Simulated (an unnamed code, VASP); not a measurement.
# Ni: VASP beside the unnamed code

INCAR

```
SYSTEM = Ni
ALGO     = Normal         ! electronic algorithm
EDIFF    = 1E-7           ! SCF threshold, eV
ENCUT    = 520            ! plane-wave cutoff, eV
GGA      = PS             ! functional
ISIF     = 2              ! what is computed and relaxed
ISMEAR   = -1             ! smearing method
ISPIN    = 2              ! spin polarisation
LASPH    = .True.         ! aspherical terms in the spheres
LCHARG   = .False.        ! write CHGCAR
LMAXMIX  = 4              ! l up to which the mixer works
LORBIT   = 11             ! projections on sites
LREAL    = .False.        ! projectors in reciprocal space
LWAVE    = .False.        ! write WAVECAR
MAGMOM   = 0.671 0.671    ! initial moments
NBANDS   = 21             ! bands
NELM     = 150            ! most SCF steps
PREC     = Accurate       ! precision mode
SIGMA    = 0.05           ! smearing width, eV
```

File KPOINTS:

```
k-points
0
Gamma
  17 17 9
  0 0 0
```

The input POSCAR:

```
Ni
1.0
    2.3805225542      0.0000000000      0.0000000000
   -1.1902612771      2.0615930062      0.0000000000
    0.0000000000      0.0000000000      3.9042192949
Ni
2
Direct
    0.3333333333      0.6666666667      0.2500000000
    0.6666666667      0.3333333333      0.7500000000
```

Input for the unnamed code:

```yaml
crystal:
  lattice:
    - [2.3805225542, 0.0, 0.0]
    - [-1.1902612771, 2.0615930062, 0.0]
    - [0.0, 0.0, 3.9042192949]
  atoms:
    - { symbol: Ni, position: [0.3333333333, 0.6666666667, 0.25], spin: 0.671 }
    - { symbol: Ni, position: [0.6666666667, 0.3333333333, 0.75], spin: 0.671 }
hamiltonian:
  xc: pbesol
  pseudopotentials:
    kind: paw
    paw:
      Ni: "pseudopotentials/Ni.paw"
basis:
  ecutwfc: 420
  fft_grid_basis: typed
kpoints:
  mp_grid: { grid: [17, 17, 9], shift: [0, 0, 0] }
magnetization:
  spin_polarized: true
scf:
  occupations: { method: fermi_dirac, width: 0.05 }
  lower_state_search: "off"
output:
  stress: true
```

Alike in both runs: task single point; functional PBEsol; k mesh 17 × 17 × 9; occupations fermi-dirac, width 0.05 eV; collinear spin.

```csv
,VASP,unnamed code
version,VASP 6.6.1,unnamed code
potentials or method,"VASP PAW PBE potentials, release 64 (Ni)","plane waves (420 eV) with PAW, scalar-relativistic"
plane-wave cutoff (eV),520,420
valence electrons in the cell,20,36
```

VASP gave:

| Property | Result |
| --- | --- |
| pressure (GPa) | 23.0 |
| net moment per atom (μB) | 0.60 |
| size of the moment on the site where the two differ most (μB) | 0.60 |

Q: Which values does the unnamed code return?

A: Pressure (GPa): 23.4; net moment per atom (μB): 0.62; size of the moment on the site where the two differ most (μB): 0.65.

VASP's potentials were made for PBE, not for PBEsol, and the unnamed code warns of the same on its side. Site moments also hang on the region over which each program counts them. With one functional, cell and mesh, what is left measures potentials, basis and numerics. VASP's potentials hold 20 valence electrons a cell and the unnamed code's 36, so a difference there can come from the potentials and not from the codes.
